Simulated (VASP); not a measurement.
# LiZnCl3 (Pm-3m) in VASP: notebook

Aim: see how the results for LiZnCl3 move with the level of theory and the settings. Levels: r2SCAN, PBE. Tasks: single point.

All numbers are computed with VASP 6.6.1; they aren't measurements. Logs are shortened: lines on timing, memory, paths and dates and some standing lists are left out, and cuts for length are marked.

## (1) The cell of the first run

Symmetry: Pm-3m, No. 221, cubic system. Conventional cell: a = 4.890 Å, b = 4.890 Å, c = 4.890 Å, α = 90.00°, β = 90.00°, γ = 90.00°. Within 4.5 Å of Li (site symmetry m-3m) lie 12 Cl at 3.46 Å and 8 Zn at 4.23 Å. Within 3.2 Å of Zn (site symmetry m-3m) lie 6 Cl at 2.45 Å. Cl (site symmetry 4/mmm) has 2 Zn at 2.45 Å within 3.2 Å.

## (2) Single point, r2SCAN

Contents of POSCAR:

```
LiZnCl3
1.0
    4.8900224919      0.0000000000      0.0000000000
    0.0000000000      4.8900224919      0.0000000000
    0.0000000000      0.0000000000      4.8900224919
Li Zn Cl
1 1 3
Direct
    0.5000000000      0.5000000000      0.5000000000
    0.0000000000      0.0000000000      0.0000000000
    0.5000000000      0.0000000000      0.0000000000
    0.0000000000      0.5000000000      0.0000000000
    0.0000000000      0.0000000000      0.5000000000
```

Contents of INCAR.step1:

```
SYSTEM = LiZnCl3
PREC = Accurate ; ENCUT = 520
ISMEAR = 0 ; SIGMA = 0.02
LREAL = .FALSE. ; LASPH = .TRUE.
NELM = 60 ; NBANDS = 26
GGA = PE ; ALGO = Normal
EDIFF = 1E-4 ; LWAVE = .TRUE.
LCHARG = .FALSE.
```

Contents of INCAR.step2:

```
SYSTEM = LiZnCl3
PREC = Accurate ; ENCUT = 520
EDIFF = 1E-7 ; ISMEAR = 0
SIGMA = 0.02 ; LREAL = .FALSE.
LASPH = .TRUE. ; NELM = 60
ALGO = Normal ; ISIF = 2
LWAVE = .FALSE. ; LCHARG = .TRUE.
METAGGA = R2SCAN ; LMIXTAU = .TRUE.
LELF = .TRUE. ; LVHAR = .TRUE.
NBANDS = 26 ; ISTART = 1
```

Contents of KPOINTS:

```
regular mesh
0
G
  6 6 6
  0 0 0
```

Potentials or basis: VASP PAW PBE potentials, release 64 (Li_sv, Zn, Cl).

Run with:

```sh
cat potpaw_PBE.64/Li_sv/POTCAR potpaw_PBE.64/Zn/POTCAR potpaw_PBE.64/Cl/POTCAR > POTCAR
cp INCAR.step1 INCAR
mpirun -np 1 vasp_std > vasp.out
cp INCAR.step2 INCAR
mpirun -np 1 vasp_std > vasp.out
```

OUTCAR:

```text
SYSTEM = LiZnCl3
   PREC = Accurate
   ENCUT = 520
   EDIFF = 1E-7
   ISMEAR = 0
   LREAL = .FALSE.
   LASPH = .TRUE.
   NELM = 60
   ISIF = 2
   METAGGA = R2SCAN
   ISTART = 1

 ion  position               nearest neighbor table
   1  0.500  0.500  0.500-
   2  0.000  0.000  0.000-   3 2.45   4 2.45   5 2.45   5 2.45   4 2.45   3 2.45
   3  0.500  0.000  0.000-   2 2.45   2 2.45
   4  0.000  0.500  0.000-   2 2.45   2 2.45
   5  0.000  0.000  0.500-   2 2.45   2 2.45

  LATTYP: Found a simple cubic cell.
 ALAT       =     4.8900224919

  Lattice vectors:

 A1 = (   4.8900224919,   0.0000000000,   0.0000000000)
 A2 = (   0.0000000000,   4.8900224919,   0.0000000000)
 A3 = (   0.0000000000,   0.0000000000,   4.8900224919)

Analysis of symmetry for initial positions (statically):
=====================================================================
 Subroutine PRICEL returns:
 Original cell was already a primitive cell.

 Routine SETGRP: Setting up the symmetry group for a
 simple cubic supercell.

 Subroutine GETGRP returns: Found 48 space group operations
 (whereof 48 operations were pure point group operations)
 out of a pool of 48 trial point group operations.

The static configuration has the point symmetry O_h .

Analysis of symmetry for dynamics (positions and initial velocities):
=====================================================================
 Subroutine PRICEL returns:
 Original cell was already a primitive cell.

 Routine SETGRP: Setting up the symmetry group for a
 simple cubic supercell.

 Subroutine GETGRP returns: Found 48 space group operations
 (whereof 48 operations were pure point group operations)
 out of a pool of 48 trial point group operations.

The dynamic configuration has the point symmetry O_h .

 Subroutine INISYM returns: Found 48 space group operations
 (whereof 48 operations are pure point group operations),
 and found     1 'primitive' translations

----------------------------------------------------------------------------------------

                                     Primitive cell

  volume of cell :     116.9318

  direct lattice vectors                    reciprocal lattice vectors
     4.890022492  0.000000000  0.000000000     0.204498037  0.000000000  0.000000000
     0.000000000  4.890022492  0.000000000     0.000000000  0.204498037  0.000000000
     0.000000000  0.000000000  4.890022492     0.000000000  0.000000000  0.204498037

  length of vectors
     4.890022492  4.890022492  4.890022492     0.204498037  0.204498037  0.204498037

  position of ions in fractional coordinates (direct lattice)
     0.500000000  0.500000000  0.500000000
     0.000000000  0.000000000  0.000000000
     0.500000000  0.000000000  0.000000000
     0.000000000  0.500000000  0.000000000
     0.000000000  0.000000000  0.500000000

  ion indices of the primitive-cell ions
   primitive index   ion index
                 1           1
                 2           2
                 3           3
                 4           4
                 5           5

----------------------------------------------------------------------------------------

 KPOINTS: regular mesh

Automatic generation of k-mesh.
 Grid dimensions read from file:
 generate k-points for:    6    6    6

 Generating k-lattice:

  Cartesian coordinates                     Fractional coordinates (reciprocal lattice)
     0.034083006  0.000000000  0.000000000     0.166666667  0.000000000  0.000000000
     0.000000000  0.034083006  0.000000000     0.000000000  0.166666667  0.000000000
     0.000000000  0.000000000  0.034083006     0.000000000  0.000000000  0.166666667

  Length of vectors
     0.034083006  0.034083006  0.034083006

  Shift w.r.t. Gamma in fractional coordinates (k-lattice)
     0.000000000  0.000000000  0.000000000

 Subroutine IBZKPT returns following result:
 ===========================================

 Found     20 irreducible k-points:

 Following reciprocal coordinates:
            Coordinates               Weight
  0.000000  0.000000  0.000000      1.000000
  0.166667  0.000000  0.000000      6.000000
  0.333333  0.000000  0.000000      6.000000
  0.500000  0.000000  0.000000      3.000000
  0.166667  0.166667  0.000000     12.000000
  0.333333  0.166667  0.000000     24.000000
[... 12 lines left out ...]
  0.500000  0.500000  0.333333      6.000000
  0.500000  0.500000  0.500000      1.000000
   k-points           NKPTS =     20   k-points in BZ     NKDIM =     20   number of bands    NBANDS=     26
   number of dos      NEDOS =    301   number of ions     NIONS =      5
   total plane-waves  NPLWV =  46656
   dimension x,y,z NGX =    36 NGY =   36 NGZ =   36
   dimension x,y,z NGXF=    72 NGYF=   72 NGZF=   72
   ions per type =               1   1   3
   NGX,Y,Z   is equivalent  to a cutoff of  12.24, 12.24, 12.24 a.u.
   NGXF,Y,Z  is equivalent  to a cutoff of  24.48, 24.48, 24.48 a.u.
 SYSTEM =  LiZnCl3
   PREC   = accura    normal or accurate (medium, high low for compatibility)
   ISTART =      1    job   : 0-new  1-cont  2-samecut
   ICHARG =      0    charge: 1-file 2-atom 10-const
   ISPIN  =      1    spin polarized calculation?
   LNONCOLLINEAR =      F non collinear calculations
   LSORBIT =      F    spin-orbit coupling
   LASPH  =      T    aspherical Exc in radial PAW
   ENCUT  =  520.0 eV  38.22 Ry    6.18 a.u.   9.09  9.09  9.09*2*pi/ulx,y,z
   NELM   =     60;   NELMIN=  2; NELMDL=  0     # of ELM steps
   EDIFF  = 0.1E-06   stopping-criterion for ELM
   LREAL  =      F    real-space projection
   EDIFFG = 0.1E-05   stopping-criterion for IOM
   NSW    =      0    number of steps for IOM
   IBRION =     -1    ionic relax: 0-MD 1-quasi-New 2-CG
   NFREE  =      0    steps in history (QN), initial steepest desc. (CG)
   ISIF   =      2    stress and relaxation
   ISYM   =      2    0-nonsym 1-usesym 2-fastsym
   POTIM  = 0.5000    time-step for ionic-motion
   TEBEG  =    0.0;   TEEND  =   0.0 temperature during run
   PSTRESS=    0.0 pullay stress
   NELECT =      36.0000    total number of electrons
   NUPDOWN=      -1.0000    fix difference up-down
   EMIN   =  10.00;   EMAX   =-10.00  energy-range for DOS
   EFERMI =   0.00;   METHOD = LEGACY
   ISMEAR =     0;   SIGMA  =   0.02  broadening in eV -4-tet -1-fermi 0-gaus
   EFERMI_NEDOS =   21; number of points for ismear=-14 and -15
   IALGO  =     38    algorithm
   IMIX   =      4    mixing-type and parameters
     AMIX     =   0.40;   BMIX     =  1.00
     AMIX_MAG =   1.60;   BMIX_MAG =  1.00
  volume/ion in A,a.u.               =      23.39       157.82
  Fermi-wavevector in a.u.,A,eV,Ry     =   1.105431  2.088961 16.626003  1.221977
  Thomas-Fermi vector in A             =   2.241918
   LORBIT       =      0    0 simple, 1 ext, 2 COOP (PROOUT), +10 PAW based schemes
   METAGGA = R2SCAN    functional components
   LHFCALC =     F    Hartree Fock is set to
   AEXX    =    0.0000 exact exchange contribution
   IVDW    =     0    specifies the selected vdW correction
   LEPSILON=     F    determine dielectric tensor
   LRPA    =     F    only Hartree local field effects (RPA)
 non-spin polarized calculation
 Gauss-broadening in eV      SIGMA  =   0.02
  energy-cutoff  :      520.00
  volume of cell :      116.93
 maximum number of plane-waves:      3178
   NGX = 19   NGY = 19   NGZ = 19

 number of electron      36.0000018 magnetization

 Free energy of the ion-electron system (eV)
  ---------------------------------------------------
  ext. energy  EPLUGINS =         0.00000000
  ---------------------------------------------------
  free energy    TOTEN  =       -36.13205945 eV

  energy without entropy =      -36.13205945  energy(sigma->0) =      -36.13205945

 E-fermi :  -0.2863     XC(G=0):  -8.5423

 val. band max:       -0.4418540252   @ k =   0.5000   0.5000   0.5000
 cond. band min:       1.8388646640   @ k =   0.0000   0.0000   0.0000
 fundamental gap:      2.2807186892
 Fermi energy:        -0.2862929754

 k-point     1 :       0.0000    0.0000    0.0000
  band No.  band energies     occupation
      1     -48.0232      2.00000
      2     -15.0902      2.00000
      3     -14.0394      2.00000
      4     -14.0394      2.00000
      5      -5.5651      2.00000
      6      -5.5651      2.00000
[... 18 lines left out ...]
     25       9.2227      0.00000
     26       9.4569      0.00000

 k-point     2 :       0.1667    0.0000    0.0000
  band No.  band energies     occupation
      1     -48.0232      2.00000
      2     -15.0302      2.00000
      3     -14.0918      2.00000
      4     -14.0370      2.00000
      5      -5.6681      2.00000
      6      -5.5813      2.00000
[... 18 lines left out ...]
     25       9.3519      0.00000
     26      10.1213      0.00000

 k-point     3 :       0.3333    0.0000    0.0000
  band No.  band energies     occupation
      1     -48.0232      2.00000
      2     -14.8798      2.00000
      3     -14.2273      2.00000
      4     -14.0322      2.00000
      5      -6.0526      2.00000
      6      -5.6117      2.00000
[... 18 lines left out ...]
     25       9.8673      0.00000
     26      10.3082      0.00000

 k-point     4 :       0.5000    0.0000    0.0000
  band No.  band energies     occupation
      1     -48.0233      2.00000
      2     -14.7703      2.00000
      3     -14.3296      2.00000
      4     -14.0298      2.00000
      5      -6.2089      2.00000
      6      -5.6260      2.00000
[... 18 lines left out ...]
     25       9.9456      0.00000
     26      10.5573      0.00000
[... 380 lines left out ...]
      1     -48.0232      2.00000
      2     -14.4250      2.00000
      3     -14.3044      2.00000
      4     -14.2319      2.00000
      5      -6.2045      2.00000
      6      -6.0722      2.00000
[... 18 lines left out ...]
     25       8.7296      0.00000
     26       9.6818      0.00000

 k-point    19 :       0.5000    0.5000    0.3333
  band No.  band energies     occupation
      1     -48.0232      2.00000
      2     -14.3264      2.00000
      3     -14.3001      2.00000
      4     -14.3001      2.00000
      5      -6.2156      2.00000
      6      -6.1984      2.00000
[... 18 lines left out ...]
     25       8.6725      0.00000
     26       9.2598      0.00000

 k-point    20 :       0.5000    0.5000    0.5000
  band No.  band energies     occupation
      1     -48.0232      2.00000
      2     -14.2959      2.00000
      3     -14.2959      2.00000
      4     -14.2959      2.00000
      5      -6.2486      2.00000
      6      -6.1979      2.00000
[... 18 lines left out ...]
     25       8.8985      0.00000
     26       9.1750      0.00000

------------------------ aborting loop because EDIFF is reached ----------------------------------------

  FORCE on cell =-STRESS in cart. coord.  units (eV):
  Direction    XX          YY          ZZ          XY          YZ          ZX
  --------------------------------------------------------------------------------------
  -------------------------------------------------------------------------------------
  Total       -0.8949963     -0.8949963     -0.8949963     -0.0000000      0.0000000      0.0000000
  in kB      -12.2630710    -12.2630710    -12.2630710     -0.0000000      0.0000000      0.0000000
  external PRESSURE =     -12.2630710 kB  Pullay stress =       0.0000000 kB

 VOLUME and BASIS-vectors are now :
 -----------------------------------------------------------------------------
  energy-cutoff  :      520.00
  volume of cell :      116.93
      direct lattice vectors                 reciprocal lattice vectors
     4.890022492  0.000000000  0.000000000     0.204498037  0.000000000  0.000000000
     0.000000000  4.890022492  0.000000000     0.000000000  0.204498037  0.000000000
     0.000000000  0.000000000  4.890022492     0.000000000  0.000000000  0.204498037

 POSITION                                       TOTAL-FORCE (eV/Angst)
 -----------------------------------------------------------------------------------
      2.44501      2.44501      2.44501         0.000000      0.000000      0.000000
      0.00000      0.00000      0.00000         0.000000      0.000000      0.000000
      2.44501      0.00000      0.00000         0.000000      0.000000      0.000000
      0.00000      2.44501      0.00000         0.000000      0.000000      0.000000
      0.00000      0.00000      2.44501         0.000000      0.000000      0.000000
 -----------------------------------------------------------------------------------
    total drift:                                0.000000      0.000000     -0.000000

  FREE ENERGIE OF THE ION-ELECTRON SYSTEM (eV)
  ---------------------------------------------------
  free  energy   TOTEN  =       -36.1320594514 eV

  energy  without entropy=      -36.1320594514  energy(sigma->0) =      -36.13205945
```

Run time: 77 s. Hardware: 1 thread of Intel Xeon 8481C, shared host; peak memory 0.24 GiB.

Results:

```yaml
Free_energy: -36.1321 eV
Band_gap_on_the_k_mesh: 2.28 eV (least direct gap 2.89 eV)
```

Caveat: the cutoff is under 1.25 times the usual one of these potentials, so pressure, stress and relaxed cells hold a basis-set (Pulay) error; the PAW data sets were made with another functional, which shifts forces and pressure a little. A k mesh can miss the band edges.

## (3) Single point, PBE

This run uses another cell than the first one, of 23.54 Å³/atom.

Contents of INCAR:

```
SYSTEM = LiZnCl3
ALGO = Normal
EDIFF = 1E-6
ENCUT = 520
GGA = PE
ISIF = 2
ISMEAR = 0
LASPH = .True.
LCHARG = .False.
LREAL = .False.
LWAVE = .False.
NBANDS = 26
NELM = 80
PREC = Accurate
SIGMA = 0.1
```

Contents of KPOINTS:

```
k-points
0
Gamma
  4 4 4
  0 0 0
```

POSCAR, as its differences from that of step 2:

```diff
@@ -2,5 +2,5 @@
 1.0
-    4.8900224919      0.0000000000      0.0000000000
-    0.0000000000      4.8900224919      0.0000000000
-    0.0000000000      0.0000000000      4.8900224919
+    4.9010443220      0.0000000000      0.0000000000
+    0.0000000000      4.9010443220      0.0000000000
+    0.0000000000      0.0000000000      4.9010443220
 Li Zn Cl
```

Potentials or basis: VASP PAW PBE potentials, release 64 (Li_sv, Zn, Cl).

Run with:

```sh
cat potpaw_PBE.64/Li_sv/POTCAR potpaw_PBE.64/Zn/POTCAR potpaw_PBE.64/Cl/POTCAR > POTCAR
mpirun -np 1 vasp_std > vasp.out
```

It took 20 s on 1 thread of Intel Xeon 8481C, shared host; peak memory 0.21 GiB.

It converged, with:

```
Free energy            : -14.0382 eV
Band gap on the k mesh : 1.61 eV (least direct gap 2.19 eV)
```

Levels at points of the mesh, in eV from the valence-band top:
```
           k point  band 14  band 15  band 16  band 17  band 18  band 19  band 20  band 21  band 22  band 23
(0.00, 0.00, 0.00)    -0.80    -0.80    -0.58    -0.58    -0.58     1.61     4.09     8.41     8.41     9.00
(0.50, 0.00, 0.00)    -1.12    -1.12    -1.02    -0.64    -0.64     4.55     5.95     5.96     7.87     7.87
(0.50, 0.50, 0.00)    -1.43    -1.07    -1.07    -0.06    -0.01     6.29     6.55     7.03     7.23     7.23
(0.50, 0.50, 0.50)    -0.04    -0.04     0.00     0.00     0.00     4.85     6.59     6.59     6.59     8.51
```

Caveat: the cutoff is under 1.25 times the usual one of these potentials, so pressure, stress and relaxed cells hold a basis-set (Pulay) error. A k mesh can miss the band edges.

[end of part 1 of 2]
